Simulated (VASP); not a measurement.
# Al (P6_3/mmc) in VASP: single point with PBE+D3(BJ)

Aim: the single point of Al with PBE+D3(BJ).

Program: VASP 6.6.1. These are calculated values, not measurements. Logs are shortened: lines on timing, memory, paths and dates and some standing lists are left out, and cuts for length are marked.

## 1. The cell of the first run

The structure is hexagonal, space group P6_3/mmc (No. 194). The conventional cell has a = 2.812 Å, b = 2.812 Å, c = 4.867 Å, α = 90.00°, β = 90.00°, γ = 120.00°. Within 3.7 Å of Al (site symmetry -6m2) lie 12 Al at 2.81 to 2.93 Å.

This isn't the form of Al at room conditions, which is fcc.

## 2. Single point, PBE+D3(BJ)

Contents of INCAR:

```
  PREC = Accurate
  ENCUT = 500
  EDIFF = 1E-6
  ISMEAR = -1
  SIGMA = 0.4
  LREAL = F
  LASPH = T
  NELM = 120
  ALGO = Normal
  ISIF = 2
  LWAVE = F
  LCHARG = F
  GGA = PE
  IVDW = 12
  NBANDS = 10
  GGA_COMPAT = F
```

Contents of KPOINTS:

```
regular mesh
0
Gamma
  18 18 10
```

Contents of POSCAR:

```
Al
1.0
    2.8124553515      0.0000000000      0.0000000000
   -1.4062276757      2.4356577814      0.0000000000
    0.0000000000      0.0000000000      4.8668500000
Al
2
Direct
    0.6666666667      0.3333333333      0.7500000000
    0.3333333333      0.6666666667      0.2500000000
```

Potentials or basis: VASP PAW PBE potentials, release 64 (Al).

On the command line:

```bash
$ cat potpaw_PBE.64/Al/POTCAR > POTCAR
$ mpirun -np 1 vasp_std > vasp.out
```

OUTCAR:

```text
PREC = Accurate
   ENCUT = 500
   EDIFF = 1E-6
   ISMEAR = -1
   LREAL = F
   LASPH = T
   NELM = 120
   ISIF = 2
   GGA = PE
   IVDW = 12
 IVDW          = 12

 ion  position               nearest neighbor table
   1  0.667  0.333  0.750-   2 2.93   2 2.93   2 2.93   2 2.93   2 2.93   2 2.93
   2  0.333  0.667  0.250-   1 2.93   1 2.93   1 2.93   1 2.93   1 2.93   1 2.93

  LATTYP: Found a hexagonal cell.
 ALAT       =     2.8124553515
 C/A-ratio  =     1.7304630267

  Lattice vectors:

 A1 = (   2.8124553515,   0.0000000000,   0.0000000000)
 A2 = (  -1.4062276757,   2.4356577814,   0.0000000000)
 A3 = (   0.0000000000,   0.0000000000,   4.8668500000)

Analysis of symmetry for initial positions (statically):
=====================================================================
 Subroutine PRICEL returns:
 Original cell was already a primitive cell.

 Routine SETGRP: Setting up the symmetry group for a
 hexagonal supercell.

 Subroutine GETGRP returns: Found 24 space group operations
 (whereof 12 operations were pure point group operations)
 out of a pool of 24 trial point group operations.

The static configuration has the point symmetry D_3d.
 The point group associated with its full space group is D_6h.

Analysis of symmetry for dynamics (positions and initial velocities):
=====================================================================
 Subroutine PRICEL returns:
 Original cell was already a primitive cell.

 Routine SETGRP: Setting up the symmetry group for a
 hexagonal supercell.

 Subroutine GETGRP returns: Found 24 space group operations
 (whereof 12 operations were pure point group operations)
 out of a pool of 24 trial point group operations.

The dynamic configuration has the point symmetry D_3d.
 The point group associated with its full space group is D_6h.

 Subroutine INISYM returns: Found 24 space group operations
 (whereof 12 operations are pure point group operations),
 and found     1 'primitive' translations

----------------------------------------------------------------------------------------

                                     Primitive cell

  volume of cell :      33.3388

  direct lattice vectors                    reciprocal lattice vectors
     2.812455352  0.000000000  0.000000000     0.355561200  0.205283355  0.000000000
    -1.406227676  2.435657781  0.000000000     0.000000000  0.410566709  0.000000000
     0.000000000  0.000000000  4.866850000     0.000000000  0.000000000  0.205471712

  length of vectors
     2.812455352  2.812455351  4.866850000     0.410566709  0.410566709  0.205471712

  position of ions in fractional coordinates (direct lattice)
     0.666666667  0.333333333  0.750000000
     0.333333333  0.666666667  0.250000000

  ion indices of the primitive-cell ions
   primitive index   ion index
                 1           1
                 2           2

----------------------------------------------------------------------------------------

 KPOINTS: regular mesh

Automatic generation of k-mesh.
 Grid dimensions read from file:
 generate k-points for:   18   18   10

 Generating k-lattice:

  Cartesian coordinates                     Fractional coordinates (reciprocal lattice)
     0.019753400  0.011404631  0.000000000     0.055555556  0.000000000  0.000000000
     0.000000000  0.022809262  0.000000000     0.000000000  0.055555556  0.000000000
     0.000000000  0.000000000  0.020547171     0.000000000  0.000000000  0.100000000

  Length of vectors
     0.022809262  0.022809262  0.020547171

  Shift w.r.t. Gamma in fractional coordinates (k-lattice)
     0.000000000  0.000000000  0.000000000

 Subroutine IBZKPT returns following result:
 ===========================================

 Found    222 irreducible k-points:

 Following reciprocal coordinates:
            Coordinates               Weight
  0.000000  0.000000  0.000000      1.000000
  0.055556  0.000000  0.000000      6.000000
  0.111111  0.000000  0.000000      6.000000
  0.166667  0.000000  0.000000      6.000000
  0.222222  0.000000  0.000000      6.000000
  0.277778  0.000000  0.000000      6.000000
[... 16 lines left out ...]
  0.333333  0.111111  0.000000     12.000000
  0.388889  0.111111  0.000000     12.000000
 [... further k-points ...]
   k-points           NKPTS =    222   k-points in BZ     NKDIM =    222   number of bands    NBANDS=     10
   number of dos      NEDOS =    301   number of ions     NIONS =      2
   total plane-waves  NPLWV =  20736
   dimension x,y,z NGX =    24 NGY =   24 NGZ =   36
   dimension x,y,z NGXF=    48 NGYF=   48 NGZF=   72
   ions per type =               2
   NGX,Y,Z   is equivalent  to a cutoff of  14.19, 14.19, 12.30 a.u.
   NGXF,Y,Z  is equivalent  to a cutoff of  28.37, 28.37, 24.59 a.u.
 SYSTEM =  unknown system
   PREC   = accura    normal or accurate (medium, high low for compatibility)
   ISTART =      0    job   : 0-new  1-cont  2-samecut
   ICHARG =      2    charge: 1-file 2-atom 10-const
   ISPIN  =      1    spin polarized calculation?
   LNONCOLLINEAR =      F non collinear calculations
   LSORBIT =      F    spin-orbit coupling
   LASPH  =      T    aspherical Exc in radial PAW
   ENCUT  =  500.0 eV  36.75 Ry    6.06 a.u.   5.13  5.13  8.87*2*pi/ulx,y,z
   NELM   =    120;   NELMIN=  2; NELMDL= -5     # of ELM steps
   EDIFF  = 0.1E-05   stopping-criterion for ELM
   LREAL  =      F    real-space projection
   EDIFFG = 0.1E-04   stopping-criterion for IOM
   NSW    =      0    number of steps for IOM
   IBRION =     -1    ionic relax: 0-MD 1-quasi-New 2-CG
   NFREE  =      0    steps in history (QN), initial steepest desc. (CG)
   ISIF   =      2    stress and relaxation
   ISYM   =      2    0-nonsym 1-usesym 2-fastsym
   POTIM  = 0.5000    time-step for ionic-motion
   TEBEG  =    0.0;   TEEND  =   0.0 temperature during run
   PSTRESS=    0.0 pullay stress
   NELECT =       6.0000    total number of electrons
   NUPDOWN=      -1.0000    fix difference up-down
   EMIN   =  10.00;   EMAX   =-10.00  energy-range for DOS
   EFERMI =   0.00;   METHOD = LEGACY
   ISMEAR =    -1;   SIGMA  =   0.40  broadening in eV -4-tet -1-fermi 0-gaus
   EFERMI_NEDOS =   21; number of points for ismear=-14 and -15
   IALGO  =     38    algorithm
   IMIX   =      4    mixing-type and parameters
     AMIX     =   0.40;   BMIX     =  1.00
     AMIX_MAG =   1.60;   BMIX_MAG =  1.00
  volume/ion in A,a.u.               =      16.67       112.49
  Fermi-wavevector in a.u.,A,eV,Ry     =   0.924291  1.746656 11.623640  0.854313
  Thomas-Fermi vector in A             =   2.050021
   LORBIT       =      0    0 simple, 1 ext, 2 COOP (PROOUT), +10 PAW based schemes
   GGA     = PE    functional components
   LHFCALC =     F    Hartree Fock is set to
   AEXX    =    0.0000 exact exchange contribution
   IVDW    =    12    specifies the selected vdW correction
   LEPSILON=     F    determine dielectric tensor
   LRPA    =     F    only Hartree local field effects (RPA)
 non-spin polarized calculation
  energy-cutoff  :      500.00
  volume of cell :       33.34
 maximum number of plane-waves:       864
 NGX is ok and might be reduce to    24

 number of electron       6.0000000 magnetization

 Free energy of the ion-electron system (eV)
  ---------------------------------------------------
  ext. energy  EPLUGINS =         0.00000000
  ---------------------------------------------------
  free energy    TOTEN  =        -7.64051643 eV

  energy without entropy =       -7.19774224  energy(sigma->0) =       -7.41912934

 E-fermi :   7.8648     XC(G=0): -10.1590

 val. band max:        7.8646596793   @ k =   0.3333   0.2222   0.3000
 cond. band min:       7.8754755143   @ k =   0.1111   0.1111   0.3000
 fundamental gap:      0.0108158350
 Fermi energy:         7.8648212352

 k-point     1 :       0.0000    0.0000    0.0000
  band No.  band energies     occupation
      1      -3.1750      2.00000
      2       2.8265      1.99999
      3       3.0642      1.99999
      4      19.0472      0.00000
      5      19.3272      0.00000
      6      19.3272      0.00000
      7      19.5520      0.00000
      8      19.5520      0.00000
      9      20.2728      0.00000
     10      22.6082      0.00000

 k-point     2 :       0.0556    0.0000    0.0000
  band No.  band energies     occupation
      1      -3.0980      2.00000
      2       2.9020      1.99999
      3       3.1361      1.99999
      4      17.5778      0.00000
      5      18.3195      0.00000
      6      18.9412      0.00000
      7      20.1132      0.00000
      8      20.3145      0.00000
      9      20.6820      0.00000
     10      22.5783      0.00000

 k-point     3 :       0.1111    0.0000    0.0000
  band No.  band energies     occupation
      1      -2.8672      2.00000
      2       3.1278      1.99999
      3       3.3519      1.99997
      4      15.4716      0.00000
      5      17.3383      0.00000
      6      18.3929      0.00000
      7      19.7804      0.00000
      8      20.3435      0.00000
      9      21.3928      0.00000
     10      21.5362      0.00000

 k-point     4 :       0.1667    0.0000    0.0000
  band No.  band energies     occupation
      1      -2.4835      2.00000
      2       3.5017      1.99996
      3       3.7115      1.99994
      4      13.3694      0.00000
      5      16.4874      0.00000
      6      17.5053      0.00000
      7      18.7090      0.00000
      8      19.1084      0.00000
      9      20.9745      0.00000
     10      21.0158      0.00000
[... 222 lines left out ...]
 k-point    22 :       0.2778    0.1111    0.0000
  band No.  band energies     occupation
      1      -0.2037      2.00000
      2       5.6087      1.99292
      3       5.8663      1.98657
      4       7.9482      0.89612
      5      11.5594      0.00019
      6      13.6724      0.00000
      7      13.7572      0.00000
      8      17.2769      0.00000
      9      17.7201      0.00000
     10      19.3772      0.00000

 k-point    23 :       0.3333    0.1111    0.0000
  band No.  band energies     occupation
      1       0.7719      2.00000
      2       5.7806      1.98914
      3       6.7944      1.87121
      4       7.0409      1.77386
      5      10.9758      0.00084
      6      12.0464      0.00006
      7      12.4631      0.00002
      8      16.9730      0.00000
      9      17.3386      0.00000
     10      19.0849      0.00000

 k-point    24 :       0.3889    0.1111    0.0000
  band No.  band energies     occupation
      1       1.8874      2.00000
      2       4.4978      1.99956
      3       7.8270      1.04720
      4       7.8455      1.02409
      5      10.1087      0.00730
      6      10.5719      0.00230
      7      11.7255      0.00013
      8      16.7884      0.00000
      9      17.1120      0.00000
     10      18.9025      0.00000

 [... further k-points ...]

------------------------ aborting loop because EDIFF is reached ----------------------------------------

 Edisp (eV)   -0.66567

 E8    (eV) :    -0.2977

  FORCE on cell =-STRESS in cart. coord.  units (eV):
  Direction    XX          YY          ZZ          XY          YZ          ZX
  --------------------------------------------------------------------------------------
  -------------------------------------------------------------------------------------
  Total      -0.32367    -0.32367    -0.88884    -0.00000     0.00000     0.00000
  in kB     -15.55455   -15.55455   -42.71549    -0.00000     0.00000     0.00000
  external pressure =      -24.61 kB  Pullay stress =        0.00 kB

 VOLUME and BASIS-vectors are now :
 -----------------------------------------------------------------------------
  energy-cutoff  :      500.00
  volume of cell :       33.34
      direct lattice vectors                 reciprocal lattice vectors
     2.812455352  0.000000000  0.000000000     0.355561200  0.205283355  0.000000000
    -1.406227676  2.435657781  0.000000000     0.000000000  0.410566709  0.000000000
     0.000000000  0.000000000  4.866850000     0.000000000  0.000000000  0.205471712

 POSITION                                       TOTAL-FORCE (eV/Angst)
 -----------------------------------------------------------------------------------
      1.40623      0.81189      3.65014        -0.000000     -0.000000      0.000000
     -0.00000      1.62377      1.21671         0.000000      0.000000      0.000000
 -----------------------------------------------------------------------------------
    total drift:                                0.000000     -0.000000     -0.000000

  FREE ENERGIE OF THE ION-ELECTRON SYSTEM (eV)
  ---------------------------------------------------
  free  energy   TOTEN  =        -8.3061836069 eV

  energy  without entropy=       -7.8634094224  energy(sigma->0) =       -8.08479651
```

Run time: 25 s. Hardware: 1 thread of Intel Xeon Platinum 8375C at 2.90GHz (Ice Lake), shared host; peak memory 0.19 GiB.

Results:

```yaml
Free_energy: -8.3062 eV
Pressure: -2.5 GPa
Band_gap_on_the_k_mesh: zero (bands 3 and 4 overlap by 6.77 eV)
Dispersion_energy_per_atom: -0.333 eV
```

Stress tensor (GPa, compression positive):
```
-1.56  0.00  0.00
 0.00 -1.56  0.00
 0.00  0.00 -4.27
```

Caveat: so wide a smearing shifts energies and pressures.
